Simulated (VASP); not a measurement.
# GaB5 (P6/mmm) in VASP: single point with PBE

Aim: the single point of GaB5 with PBE.

Program: VASP 6.6.1. These are calculated values, not measurements. Logs are shortened: lines on timing, memory, paths and dates and some standing lists are left out, and cuts for length are marked.

### 1 The cell of the first run

It takes space group P6/mmm (No. 191, hexagonal). Conventional cell: a = 4.494 Å, b = 4.494 Å, c = 2.833 Å, α = 90.00°, β = 90.00°, γ = 120.00°. Ga (site symmetry 6/mmm) has 18 B at 2.59 to 2.66 Å and 2 Ga at 2.83 Å within 3.4 Å. Within 2.5 Å of B (site symmetry mmm) lie 8 B at 1.92 to 2.25 Å. B (site symmetry -6m2) has 9 B at 1.92 to 2.59 Å and 3 Ga at 2.59 Å within 2.6 Å.

### 2 Single point, PBE

File INCAR:

```
  ALGO = Normal
  EDIFF = 1E-6
  ENCUT = 500
  GGA = PE
  GGA_COMPAT = F
  ISIF = 2
  ISMEAR = 0
  LASPH = T
  LCHARG = F
  LREAL = F
  LWAVE = F
  NBANDS = 23
  NELM = 120
  PREC = Accurate
  SIGMA = 0.1
```

File KPOINTS:

```
k-points
0
Gamma
  15 15 18
```

File POSCAR:

```
GaB5
1.0
    4.4940013414      0.0000000000      0.0000000000
   -2.2470006707      3.8919193263      0.0000000000
    0.0000000000      0.0000000000      2.8325512571
Ga B
1 5
Direct
    0.0000000000      0.0000000000      0.5000000000
    0.0000000000      0.5000000000      0.0000000000
    0.3333333333      0.6666666667      0.5000000000
    0.5000000000      0.0000000000      0.0000000000
    0.6666666667      0.3333333333      0.5000000000
    0.5000000000      0.5000000000      0.0000000000
```

Potentials or basis: VASP PAW PBE potentials, release 64 (Ga_d, B).

Launch:

```console
$ cat potpaw_PBE.64/Ga_d/POTCAR potpaw_PBE.64/B/POTCAR > POTCAR
$ mpirun -np 1 vasp_std > vasp.out
```

OUTCAR:

```text
EDIFF = 1E-6
   ENCUT = 500
   GGA = PE
   ISIF = 2
   ISMEAR = 0
   LASPH = T
   LREAL = F
   NELM = 120
   PREC = Accurate

 ion  position               nearest neighbor table
   1  0.000  0.000  0.500-
   2  0.000  0.500  0.000-   3 1.92   5 1.92   3 1.92   5 1.92
   3  0.333  0.667  0.500-   2 1.92   2 1.92   4 1.92   4 1.92   6 1.92   6 1.92
   4  0.500  0.000  0.000-   3 1.92   5 1.92   3 1.92   5 1.92
   5  0.667  0.333  0.500-   2 1.92   2 1.92   4 1.92   4 1.92   6 1.92   6 1.92
   6  0.500  0.500  0.000-   3 1.92   5 1.92   3 1.92   5 1.92

  LATTYP: Found a hexagonal cell.
 ALAT       =     4.4940013414
 C/A-ratio  =     0.6302960417

  Lattice vectors:

 A1 = (   4.4940013414,   0.0000000000,   0.0000000000)
 A2 = (  -2.2470006707,   3.8919193263,   0.0000000000)
 A3 = (   0.0000000000,   0.0000000000,   2.8325512571)

Analysis of symmetry for initial positions (statically):
=====================================================================
 Subroutine PRICEL returns:
 Original cell was already a primitive cell.

 Routine SETGRP: Setting up the symmetry group for a
 hexagonal supercell.

 Subroutine GETGRP returns: Found 24 space group operations
 (whereof 24 operations were pure point group operations)
 out of a pool of 24 trial point group operations.

The static configuration has the point symmetry D_6h.

Analysis of symmetry for dynamics (positions and initial velocities):
=====================================================================
 Subroutine PRICEL returns:
 Original cell was already a primitive cell.

 Routine SETGRP: Setting up the symmetry group for a
 hexagonal supercell.

 Subroutine GETGRP returns: Found 24 space group operations
 (whereof 24 operations were pure point group operations)
 out of a pool of 24 trial point group operations.

The dynamic configuration has the point symmetry D_6h.

 Subroutine INISYM returns: Found 24 space group operations
 (whereof 24 operations are pure point group operations),
 and found     1 'primitive' translations

----------------------------------------------------------------------------------------

                                     Primitive cell

  volume of cell :      49.5421

  direct lattice vectors                    reciprocal lattice vectors
     4.494001341  0.000000000  0.000000000     0.222518848  0.128471317  0.000000000
    -2.247000671  3.891919326  0.000000000     0.000000000  0.256942633  0.000000000
     0.000000000  0.000000000  2.832551257     0.000000000  0.000000000  0.353038625

  length of vectors
     4.494001341  4.494001341  2.832551257     0.256942633  0.256942633  0.353038625

  position of ions in fractional coordinates (direct lattice)
     0.000000000  0.000000000  0.500000000
     1.000000000  0.500000000  0.000000000
     0.333333333  0.666666667  0.500000000
     0.500000000  0.000000000  0.000000000
     0.666666667  0.333333333  0.500000000
     0.500000000  0.500000000  0.000000000

  ion indices of the primitive-cell ions
   primitive index   ion index
                 1           1
                 2           2
                 3           3
                 4           4
                 5           5
                 6           6

----------------------------------------------------------------------------------------

 KPOINTS: k-points

Automatic generation of k-mesh.
 Grid dimensions read from file:
 generate k-points for:   15   15   18

 Generating k-lattice:

  Cartesian coordinates                     Fractional coordinates (reciprocal lattice)
     0.014834590  0.008564754  0.000000000     0.066666667  0.000000000  0.000000000
     0.000000000  0.017129509  0.000000000     0.000000000  0.066666667  0.000000000
     0.000000000  0.000000000  0.019613257     0.000000000  0.000000000  0.055555556

  Length of vectors
     0.017129509  0.017129509  0.019613257

  Shift w.r.t. Gamma in fractional coordinates (k-lattice)
     0.000000000  0.000000000  0.000000000

 Subroutine IBZKPT returns following result:
 ===========================================

 Found    270 irreducible k-points:

 Following reciprocal coordinates:
            Coordinates               Weight
  0.000000  0.000000  0.000000      1.000000
  0.066667  0.000000  0.000000      6.000000
  0.133333  0.000000  0.000000      6.000000
  0.200000  0.000000  0.000000      6.000000
  0.266667  0.000000  0.000000      6.000000
  0.333333  0.000000  0.000000      6.000000
[... 16 lines left out ...]
  0.333333  0.200000  0.000000     12.000000
  0.400000  0.200000  0.000000      6.000000
 [... further k-points ...]
   k-points           NKPTS =    270   k-points in BZ     NKDIM =    270   number of bands    NBANDS=     23
   number of dos      NEDOS =    301   number of ions     NIONS =      6
   total plane-waves  NPLWV =  31104
   dimension x,y,z NGX =    36 NGY =   36 NGZ =   24
   dimension x,y,z NGXF=    72 NGYF=   72 NGZF=   48
   ions per type =               1   5
   NGX,Y,Z   is equivalent  to a cutoff of  13.32, 13.32, 14.09 a.u.
   NGXF,Y,Z  is equivalent  to a cutoff of  26.63, 26.63, 28.17 a.u.
 SYSTEM =  unknown system
   PREC   = accura    normal or accurate (medium, high low for compatibility)
   ISTART =      0    job   : 0-new  1-cont  2-samecut
   ICHARG =      2    charge: 1-file 2-atom 10-const
   ISPIN  =      1    spin polarized calculation?
   LNONCOLLINEAR =      F non collinear calculations
   LSORBIT =      F    spin-orbit coupling
   LASPH  =      T    aspherical Exc in radial PAW
   ENCUT  =  500.0 eV  36.75 Ry    6.06 a.u.   8.19  8.19  5.16*2*pi/ulx,y,z
   NELM   =    120;   NELMIN=  2; NELMDL= -5     # of ELM steps
   EDIFF  = 0.1E-05   stopping-criterion for ELM
   LREAL  =      F    real-space projection
   EDIFFG = 0.1E-04   stopping-criterion for IOM
   NSW    =      0    number of steps for IOM
   IBRION =     -1    ionic relax: 0-MD 1-quasi-New 2-CG
   NFREE  =      0    steps in history (QN), initial steepest desc. (CG)
   ISIF   =      2    stress and relaxation
   ISYM   =      2    0-nonsym 1-usesym 2-fastsym
   POTIM  = 0.5000    time-step for ionic-motion
   TEBEG  =    0.0;   TEEND  =   0.0 temperature during run
   PSTRESS=    0.0 pullay stress
   NELECT =      28.0000    total number of electrons
   NUPDOWN=      -1.0000    fix difference up-down
   EMIN   =  10.00;   EMAX   =-10.00  energy-range for DOS
   EFERMI =   0.00;   METHOD = LEGACY
   ISMEAR =     0;   SIGMA  =   0.10  broadening in eV -4-tet -1-fermi 0-gaus
   EFERMI_NEDOS =   21; number of points for ismear=-14 and -15
   IALGO  =     38    algorithm
   IMIX   =      4    mixing-type and parameters
     AMIX     =   0.40;   BMIX     =  1.00
     AMIX_MAG =   1.60;   BMIX_MAG =  1.00
  volume/ion in A,a.u.               =       8.26        55.72
  Fermi-wavevector in a.u.,A,eV,Ry     =   1.353534  2.557809 24.926620  1.832055
  Thomas-Fermi vector in A             =   2.480782
   LORBIT       =      0    0 simple, 1 ext, 2 COOP (PROOUT), +10 PAW based schemes
   GGA     = PE    functional components
   LHFCALC =     F    Hartree Fock is set to
   AEXX    =    0.0000 exact exchange contribution
   IVDW    =     0    specifies the selected vdW correction
   LEPSILON=     F    determine dielectric tensor
   LRPA    =     F    only Hartree local field effects (RPA)
 non-spin polarized calculation
 Gauss-broadening in eV      SIGMA  =   0.10
  energy-cutoff  :      500.00
  volume of cell :       49.54
 maximum number of plane-waves:      1282
 NGX is ok and might be reduce to    36

 number of electron      28.0000002 magnetization

 Free energy of the ion-electron system (eV)
  ---------------------------------------------------
  ext. energy  EPLUGINS =         0.00000000
  ---------------------------------------------------
  free energy    TOTEN  =       -29.40378617 eV

  energy without entropy =      -29.39537971  energy(sigma->0) =      -29.39958294

 E-fermi :   7.8431     XC(G=0): -12.2685

 val. band max:        7.8401897947   @ k =   0.2667   0.0667   0.1667
 cond. band min:       7.8547630477   @ k =   0.2667   0.2667   0.1111
 fundamental gap:      0.0145732530
 Fermi energy:         7.8431342144

 k-point     1 :       0.0000    0.0000    0.0000
  band No.  band energies     occupation
      1      -7.9800      2.00000
      2      -7.2057      2.00000
      3      -7.1500      2.00000
      4      -7.1500      2.00000
      5      -6.9667      2.00000
      6      -6.9667      2.00000
[... 15 lines left out ...]
     22      16.7654      0.00000
     23      16.7655      0.00000

 k-point     2 :       0.0667    0.0000    0.0000
  band No.  band energies     occupation
      1      -7.9447      2.00000
      2      -7.2052      2.00000
      3      -7.1523      2.00000
      4      -7.1479      2.00000
      5      -6.9671      2.00000
      6      -6.9668      2.00000
[... 15 lines left out ...]
     22      16.6778      0.00000
     23      16.7125      0.00000

 k-point     3 :       0.1333    0.0000    0.0000
  band No.  band energies     occupation
      1      -7.8400      2.00000
      2      -7.2035      2.00000
      3      -7.1580      2.00000
      4      -7.1418      2.00000
      5      -6.9680      2.00000
      6      -6.9670      2.00000
[... 15 lines left out ...]
     22      16.5791      0.00000
     23      16.5901      0.00000
[... 495 lines left out ...]
 k-point    23 :       0.3333    0.2000    0.0000
  band No.  band energies     occupation
      1      -7.2347      2.00000
      2      -7.2047      2.00000
      3      -7.1519      2.00000
      4      -6.9734      2.00000
      5      -6.9700      2.00000
      6      -6.2637      2.00000
[... 15 lines left out ...]
     22      15.6445      0.00000
     23      16.5772      0.00000

 k-point    24 :       0.4000    0.2000    0.0000
  band No.  band energies     occupation
      1      -7.2336      2.00000
      2      -7.2065      2.00000
      3      -7.1488      2.00000
      4      -6.9736      2.00000
      5      -6.9702      2.00000
      6      -6.0467      2.00000
[... 15 lines left out ...]
     22      15.4150      0.00000
     23      16.6242      0.00000

 [... further k-points ...]
[... 5 lines left out ...]
  --------------------------------------------------------------------------------------
  -------------------------------------------------------------------------------------
  Total        0.0847161      0.0847161     -0.2157638      0.0000000     -0.0000000      0.0000000
  in kB        2.7396927      2.7396927     -6.9777338      0.0000000     -0.0000000      0.0000000
  external PRESSURE =      -0.4994494 kB  Pullay stress =       0.0000000 kB

 VOLUME and BASIS-vectors are now :
 -----------------------------------------------------------------------------
  energy-cutoff  :      500.00
  volume of cell :       49.54
      direct lattice vectors                 reciprocal lattice vectors
     4.494001341  0.000000000  0.000000000     0.222518848  0.128471317  0.000000000
    -2.247000671  3.891919326  0.000000000     0.000000000  0.256942633  0.000000000
     0.000000000  0.000000000  2.832551257     0.000000000  0.000000000  0.353038625

 POSITION                                       TOTAL-FORCE (eV/Angst)
 -----------------------------------------------------------------------------------
      0.00000      0.00000      1.41628         0.000000      0.000000     -0.000000
     -1.12350      1.94596      0.00000         0.000000      0.000000     -0.000000
     -0.00000      2.59461      1.41628        -0.000000      0.000000      0.000000
      2.24700      0.00000      0.00000         0.000000      0.000000     -0.000000
      2.24700      1.29731      1.41628         0.000000      0.000000     -0.000000
      1.12350      1.94596      0.00000         0.000000      0.000000     -0.000000
 -----------------------------------------------------------------------------------
    total drift:                                0.000000     -0.000000      0.000000

  FREE ENERGIE OF THE ION-ELECTRON SYSTEM (eV)
  ---------------------------------------------------
  free  energy   TOTEN  =       -29.4037861723 eV

  energy  without entropy=      -29.3953797053  energy(sigma->0) =      -29.39958294
```

It took 6.5 min on 1 thread of Intel Xeon 8259CL, shared host; peak memory 0.37 GiB.

What came out:

```
Free energy            : -29.4038 eV
Pressure               : 0.0 GPa
Band gap on the k mesh : zero (bands 14 and 15 overlap by 5.07 eV)
```

Levels at points of the mesh, in eV from the Fermi level:
```tsv
k point	band 10	band 11	band 12	band 13	band 14	band 15	band 16	band 17	band 18	band 19
(0.00, 0.00, 0.00)	-6.37	-6.37	-4.32	-3.59	2.96	4.06	4.06	4.10	5.07	5.07
(0.00, 0.00, 0.50)	-5.28	-2.87	-2.34	-2.34	-2.11	-2.11	-0.97	-0.97	-0.44	0.08
```
